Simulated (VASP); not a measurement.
A run of VASP 6.6.1 is set up as follows.

The input INCAR:

```
  ALGO = Normal
  EDIFF = 1E-6
  ENCUT = 520
  GGA = PS
  ISIF = 2
  ISMEAR = 0
  LASPH = T
  LCHARG = F
  LREAL = F
  LWAVE = F
  NBANDS = 16
  NELM = 80
  PREC = Accurate
  SIGMA = 0.15
```

Contents of KPOINTS:

```
k-points
0
Gamma
  16 16 16
```

File POSCAR:

```
ZrS
1.0
    0.0000000000      2.5962935668      2.7642130512
    2.3896234321      0.0000000000      2.7642130512
    2.3896234321      2.5962935668      0.0000000000
Zr S
1 1
Direct
    0.0000000000      0.0000000000      0.0000000000
    0.5000000000      0.5000000000      0.5000000000
```

Potentials or basis: VASP PAW PBE potentials, release 64 (Zr_sv, S).

Run with:

```console
$ cat potpaw_PBE.64/Zr_sv/POTCAR potpaw_PBE.64/S/POTCAR > POTCAR
$ mpirun -np 1 vasp_std > vasp.out
```

Task: What does it give for the band gap on the k mesh?

Result: Zero (bands 9 and 10 overlap by 3.00 eV).

Task: What does it give for the pressure?

Result: 7.7 GPa.

Stress tensor (GPa, compression positive):
```
 37.15   0.00   0.00
  0.00  -1.60   0.00
  0.00   0.00 -12.52
```

Caveat: the cell differs from its parent crystal (strain +e along x and -e along y -0.0400, strain +e along z and -e/2 along x and y +0.0700); the stress differs along the axes, from -13 to 37 GPa; the PAW data sets were made with another functional, which shifts forces and pressure a little.

Cost: the PBEsol single point behind this (2 atoms in its input) needed 7.6 min of wall time on one MPI rank of Intel Xeon Platinum 8259CL (Skylake/Cascade Lake). The host was shared with other jobs.
